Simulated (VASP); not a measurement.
# Cr2IrSe4 (C2/m) in VASP: single point with LDA

Aim: the single point of Cr2IrSe4 with LDA.

Everything below comes from runs of VASP 6.6.1. Logs are shortened: lines on timing, memory, paths and dates and some standing lists are left out, and cuts for length are marked.

## (1) The cell of the first run

Symmetry: C2/m, No. 12, monoclinic system. Conventional cell: a = 13.225 Å, b = 3.610 Å, c = 6.270 Å, α = 90.00°, β = 117.25°, γ = 90.00°. Ir (site symmetry 2/m) has 6 Se at 2.48 to 2.54 Å and 2 Cr at 3.04 Å within 3.3 Å. Cr (site symmetry m) has 6 Se at 2.53 to 2.58 Å and 1 Ir at 3.04 Å within 3.3 Å. Within 3.8 Å of Se (site symmetry m) lie 2 Ir at 2.54 Å and 3 Cr at 2.57 to 2.58 Å and 12 Se at 3.48 to 3.76 Å. Within 3.3 Å of Se (site symmetry m) lie 1 Ir at 2.48 Å and 3 Cr at 2.53 to 2.55 Å.

## (2) Single point, LDA

The input, INCAR:

```
SYSTEM = Cr2IrSe4
PREC = Accurate
ENCUT = 500
EDIFF = 1E-6
ISMEAR = 0
SIGMA = 0.1671
LREAL = .False.
LASPH = .True.
NELM = 120
ALGO = Normal
ISIF = 2
LWAVE = .False.
LCHARG = .True.
GGA = CA
LELF = .True.
LVHAR = .True.
NBANDS = 38
GGA_COMPAT = .False.
```

The input, KPOINTS:

```
regular mesh
0
Gamma
  5 3 5
  0 0 0
```

The input, POSCAR:

```
Cr2IrSe4
1.0
    0.0000000000      3.6101460000      0.0000000000
    6.2702530000      0.0000000000      0.0000000000
   -3.0273810000      1.8050730000     -5.8786890000
Ir Cr Se
1 2 4
Direct
    0.5000000000      0.5000000000      0.0000000000
    0.2420000000      0.7673000000      0.5160000000
    0.7580000000      0.2327000000      0.4840000000
    0.8700000000      0.4780000000      0.2600000000
    0.1300000000      0.5220000000      0.7400000000
    0.3810000000      0.9420000000      0.2380000000
    0.6190000000      0.0580000000      0.7620000000
```

Potentials or basis: VASP PAW LDA potentials, release 64 (Ir, Cr_pv, Se).

Launch:

```
$ cat potpaw_LDA.64/Ir/POTCAR potpaw_LDA.64/Cr_pv/POTCAR potpaw_LDA.64/Se/POTCAR > POTCAR
$ mpirun -np 1 vasp_std > vasp.out
```

OUTCAR:

```text
SYSTEM = Cr2IrSe4
   PREC = Accurate
   ENCUT = 500
   EDIFF = 1E-6
   ISMEAR = 0
   LREAL = .False.
   LASPH = .True.
   NELM = 120
   ISIF = 2
   GGA = CA

 ion  position               nearest neighbor table
   1  0.500  0.500  0.000-   6 2.48   7 2.48   4 2.54   5 2.54   5 2.54   4 2.54   3 3.04   2 3.04

   2  0.242  0.767  0.516-   6 2.53   7 2.55   7 2.55   4 2.57   4 2.57   5 2.58   1 3.04
   3  0.758  0.233  0.484-   7 2.53   6 2.55   6 2.55   5 2.57   5 2.57   4 2.58   1 3.04
   4  0.870  0.478  0.260-   1 2.54   1 2.54   2 2.57   2 2.57   3 2.58
   5  0.130  0.522  0.740-   1 2.54   1 2.54   3 2.57   3 2.57   2 2.58
   6  0.381  0.942  0.238-   1 2.48   2 2.53   3 2.55   3 2.55
   7  0.619  0.058  0.762-   1 2.48   3 2.53   2 2.55   2 2.55

  LATTYP: Found a base centered monoclinic cell.
 ALAT       =    13.2248281770
 B/A-ratio  =     0.2729824503
 C/A-ratio  =     0.4741273698
 COS(beta)  =    -0.4578329426

  Lattice vectors:

 A1 = (  -3.0273810000,  -1.8050730000,  -5.8786890000)
 A2 = (  -3.0273810000,   1.8050730000,  -5.8786890000)
 A3 = (   6.2702530000,   0.0000000000,   0.0000000000)

Analysis of symmetry for initial positions (statically):
=====================================================================
 Subroutine PRICEL returns:
 Original cell was already a primitive cell.

 Routine SETGRP: Setting up the symmetry group for a
 base centered monoclinic supercell.

 Subroutine GETGRP returns: Found  4 space group operations
 (whereof  4 operations were pure point group operations)
 out of a pool of  4 trial point group operations.

The static configuration has the point symmetry C_2h.

Analysis of symmetry for dynamics (positions and initial velocities):
=====================================================================
 Subroutine PRICEL returns:
 Original cell was already a primitive cell.

 Routine SETGRP: Setting up the symmetry group for a
 base centered monoclinic supercell.

 Subroutine GETGRP returns: Found  4 space group operations
 (whereof  4 operations were pure point group operations)
 out of a pool of  4 trial point group operations.

The dynamic configuration has the point symmetry C_2h.

 Subroutine INISYM returns: Found  4 space group operations
 (whereof  4 operations are pure point group operations),
 and found     1 'primitive' translations

----------------------------------------------------------------------------------------

                                     Primitive cell

  volume of cell :     133.0731

  direct lattice vectors                    reciprocal lattice vectors
     0.000000000  3.610146000  0.000000000     0.000000000  0.276997108  0.085052977
     6.270253000  0.000000000  0.000000000     0.159483198  0.000000000 -0.082129945
    -3.027381000  1.805073000 -5.878689000     0.000000000  0.000000000 -0.170105954

  length of vectors
     3.610146000  6.270253000  6.854364202     0.289760947  0.179388456  0.170105954

  position of ions in fractional coordinates (direct lattice)
     0.500000000  0.500000000  0.000000000
     0.242000000  0.767300000  0.516000000
     0.758000000  0.232700000  0.484000000
     0.870000000  0.478000000  0.260000000
     0.130000000  0.522000000  0.740000000
     0.381000000  0.942000000  0.238000000
     0.619000000  0.058000000  0.762000000

  ion indices of the primitive-cell ions
   primitive index   ion index
                 1           1
                 2           2
                 3           3
                 4           4
                 5           5
                 6           6
                 7           7

----------------------------------------------------------------------------------------

 KPOINTS: regular mesh

Automatic generation of k-mesh.
 Grid dimensions read from file:
 generate k-points for:    5    3    5

 Generating k-lattice:

  Cartesian coordinates                     Fractional coordinates (reciprocal lattice)
     0.000000000  0.055399422  0.017010595     0.200000000  0.000000000  0.000000000
     0.053161066  0.000000000 -0.027376648     0.000000000  0.333333333 -0.000000000
     0.000000000  0.000000000 -0.034021191     0.000000000  0.000000000  0.200000000

  Length of vectors
     0.057952189  0.059796152  0.034021191

  Shift w.r.t. Gamma in fractional coordinates (k-lattice)
     0.000000000  0.000000000  0.000000000

 Subroutine IBZKPT returns following result:
 ===========================================

 Found     24 irreducible k-points:

 Following reciprocal coordinates:
            Coordinates               Weight
  0.000000  0.000000  0.000000      1.000000
  0.200000  0.000000  0.000000      4.000000
  0.400000  0.000000 -0.000000      4.000000
  0.000000  0.333333  0.000000      2.000000
  0.200000  0.333333  0.000000      4.000000
  0.400000  0.333333  0.000000      4.000000
[... 16 lines left out ...]
 -0.200000  0.333333  0.400000      4.000000
  0.000000 -0.333333  0.400000      2.000000
   k-points           NKPTS =     24   k-points in BZ     NKDIM =     24   number of bands    NBANDS=     38
   number of dos      NEDOS =    301   number of ions     NIONS =      7
   total plane-waves  NPLWV =  67200
   dimension x,y,z NGX =    28 NGY =   48 NGZ =   50
   dimension x,y,z NGXF=    56 NGYF=   96 NGZF=  100
   ions per type =               1   2   4
   NGX,Y,Z   is equivalent  to a cutoff of  12.89, 12.73, 12.13 a.u.
   NGXF,Y,Z  is equivalent  to a cutoff of  25.79, 25.45, 24.25 a.u.
 SYSTEM =  Cr2IrSe4
   PREC   = accura    normal or accurate (medium, high low for compatibility)
   ISTART =      0    job   : 0-new  1-cont  2-samecut
   ICHARG =      2    charge: 1-file 2-atom 10-const
   ISPIN  =      1    spin polarized calculation?
   LNONCOLLINEAR =      F non collinear calculations
   LSORBIT =      F    spin-orbit coupling
   LASPH  =      T    aspherical Exc in radial PAW
   ENCUT  =  500.0 eV  36.75 Ry    6.06 a.u.   6.58 11.43 12.50*2*pi/ulx,y,z
   NELM   =    120;   NELMIN=  2; NELMDL= -5     # of ELM steps
   EDIFF  = 0.1E-05   stopping-criterion for ELM
   LREAL  =      F    real-space projection
   EDIFFG = 0.1E-04   stopping-criterion for IOM
   NSW    =      0    number of steps for IOM
   IBRION =     -1    ionic relax: 0-MD 1-quasi-New 2-CG
   NFREE  =      0    steps in history (QN), initial steepest desc. (CG)
   ISIF   =      2    stress and relaxation
   ISYM   =      2    0-nonsym 1-usesym 2-fastsym
   POTIM  = 0.5000    time-step for ionic-motion
   TEBEG  =    0.0;   TEEND  =   0.0 temperature during run
   PSTRESS=    0.0 pullay stress
   NELECT =      57.0000    total number of electrons
   NUPDOWN=      -1.0000    fix difference up-down
   EMIN   =  10.00;   EMAX   =-10.00  energy-range for DOS
   EFERMI =   0.00;   METHOD = LEGACY
   ISMEAR =     0;   SIGMA  =   0.17  broadening in eV -4-tet -1-fermi 0-gaus
   EFERMI_NEDOS =   21; number of points for ismear=-14 and -15
   IALGO  =     38    algorithm
   IMIX   =      4    mixing-type and parameters
     AMIX     =   0.40;   BMIX     =  1.00
     AMIX_MAG =   1.60;   BMIX_MAG =  1.00
  volume/ion in A,a.u.               =      19.01       128.29
  Fermi-wavevector in a.u.,A,eV,Ry     =   1.234060  2.332036 20.720375  1.522905
  Thomas-Fermi vector in A             =   2.368765
   LORBIT       =      0    0 simple, 1 ext, 2 COOP (PROOUT), +10 PAW based schemes
   GGA     = CA    functional components
   LHFCALC =     F    Hartree Fock is set to
   AEXX    =    0.0000 exact exchange contribution
   IVDW    =     0    specifies the selected vdW correction
   LEPSILON=     F    determine dielectric tensor
   LRPA    =     F    only Hartree local field effects (RPA)
 non-spin polarized calculation
 Gauss-broadening in eV      SIGMA  =   0.17
  energy-cutoff  :      500.00
  volume of cell :      133.07
 maximum number of plane-waves:      3415
 NGX is ok and might be reduce to    28

 number of electron      56.9999978 magnetization

 Free energy of the ion-electron system (eV)
  ---------------------------------------------------
  ext. energy  EPLUGINS =         0.00000000
  ---------------------------------------------------
  free energy    TOTEN  =       -48.34134352 eV

  energy without entropy =      -48.13946127  energy(sigma->0) =      -48.24040240

 E-fermi :   6.1348     XC(G=0): -11.0571

 val. band max:        6.1265250458   @ k =  -0.2000   0.3333   0.0000
 cond. band min:       6.1371012030   @ k =  -0.2000   0.0000   0.4000
 fundamental gap:      0.0105761572
 Fermi energy:         6.1348412160

 k-point     1 :       0.0000    0.0000    0.0000
  band No.  band energies     occupation
      1     -36.7687      2.00000
      2     -36.7653      2.00000
      3     -36.7293      2.00000
      4     -36.7242      2.00000
      5     -36.6970      2.00000
      6     -36.6764      2.00000
[... 30 lines left out ...]
     37       8.9881      0.00000
     38       9.5261      0.00000

 k-point     2 :       0.2000    0.0000    0.0000
  band No.  band energies     occupation
      1     -36.7677      2.00000
      2     -36.7650      2.00000
      3     -36.7337      2.00000
      4     -36.7296      2.00000
      5     -36.6945      2.00000
      6     -36.6779      2.00000
[... 30 lines left out ...]
     37       8.9887      0.00000
     38      10.8302      0.00000

 k-point     3 :       0.4000    0.0000   -0.0000
  band No.  band energies     occupation
      1     -36.7658      2.00000
      2     -36.7648      2.00000
      3     -36.7404      2.00000
      4     -36.7388      2.00000
      5     -36.6886      2.00000
      6     -36.6822      2.00000
[... 30 lines left out ...]
     37       8.8271      0.00000
[... 781 lines left out ...]
 k-point    23 :      -0.2000    0.3333    0.4000
  band No.  band energies     occupation
      1     -36.7672      2.00000
      2     -36.7655      2.00000
      3     -36.7331      2.00000
      4     -36.7307      2.00000
      5     -36.6906      2.00000
      6     -36.6813      2.00000
[... 30 lines left out ...]
     37       8.6261      0.00000
     38      10.8216      0.00000

 k-point    24 :       0.0000   -0.3333    0.4000
  band No.  band energies     occupation
      1     -36.7680      2.00000
      2     -36.7660      2.00000
      3     -36.7283      2.00000
      4     -36.7252      2.00000
      5     -36.6925      2.00000
      6     -36.6809      2.00000
[... 30 lines left out ...]
     37       8.9390      0.00000
     38      10.5659      0.00000

------------------------ aborting loop because EDIFF is reached ----------------------------------------

  FORCE on cell =-STRESS in cart. coord.  units (eV):
  Direction    XX          YY          ZZ          XY          YZ          ZX
  --------------------------------------------------------------------------------------
  -------------------------------------------------------------------------------------
  Total      -10.1704101     -8.9842778    -12.0730468      0.0000000      0.0000000     -0.8099084
  in kB     -122.4499833   -108.1691559   -145.3574009      0.0000000      0.0000000     -9.7511580
  external PRESSURE =    -125.3255134 kB  Pullay stress =       0.0000000 kB

 VOLUME and BASIS-vectors are now :
 -----------------------------------------------------------------------------
  energy-cutoff  :      500.00
  volume of cell :      133.07
      direct lattice vectors                 reciprocal lattice vectors
     0.000000000  3.610146000  0.000000000     0.000000000  0.276997108  0.085052977
     6.270253000  0.000000000  0.000000000     0.159483198  0.000000000 -0.082129945
    -3.027381000  1.805073000 -5.878689000     0.000000000  0.000000000 -0.170105954

 POSITION                                       TOTAL-FORCE (eV/Angst)
 -----------------------------------------------------------------------------------
      3.13513      1.80507      0.00000        -0.000000      0.000000      0.000000
      3.24904      1.80507     -3.03340         1.205640      0.000000      0.046002
     -0.00616      3.61015     -2.84529        -1.205640     -0.000000     -0.046002
      2.21006      3.61015     -1.52846        -0.620665      0.000000     -0.721500
      1.03281      1.80507     -4.35023         0.620665      0.000000      0.721500
      5.18606      1.80507     -1.39913         0.652850     -0.000000     -0.984298
     -1.94319      3.61015     -4.47956        -0.652850      0.000000      0.984298
 -----------------------------------------------------------------------------------
    total drift:                               -0.000000      0.000000     -0.000000

  FREE ENERGIE OF THE ION-ELECTRON SYSTEM (eV)
  ---------------------------------------------------
  free  energy   TOTEN  =       -48.3413435235 eV

  energy  without entropy=      -48.1394612741  energy(sigma->0) =      -48.24040240
```

It took 2.9 min on 1 thread of Intel Xeon 8481C, shared host; peak memory 0.27 GiB.

What came out:

- Free energy: -48.3413 eV
- Pressure: -12.5 GPa
- Largest force: 1.207 eV/Å
- Band gap on the k mesh: zero (an odd number of electrons rules out a gap without spin polarisation)

Forces on the atoms (eV/Å):
```
Ir   0.000  0.000  0.000
Cr   1.206  0.000  0.046
Cr  -1.206  0.000 -0.046
Se  -0.621  0.000 -0.722
Se   0.621  0.000  0.722
Se   0.653  0.000 -0.984
Se  -0.653  0.000  0.984
```

Caveat: the k points lie up to 0.36 Å⁻¹ apart, too coarse for converged energies and pressures of a metal; spin-orbit coupling is left out, which moves the levels of the heavy elements; an odd number of electrons without spin polarisation forces a metal; a magnetic or distorted state may lie lower; the run has no spin polarisation.
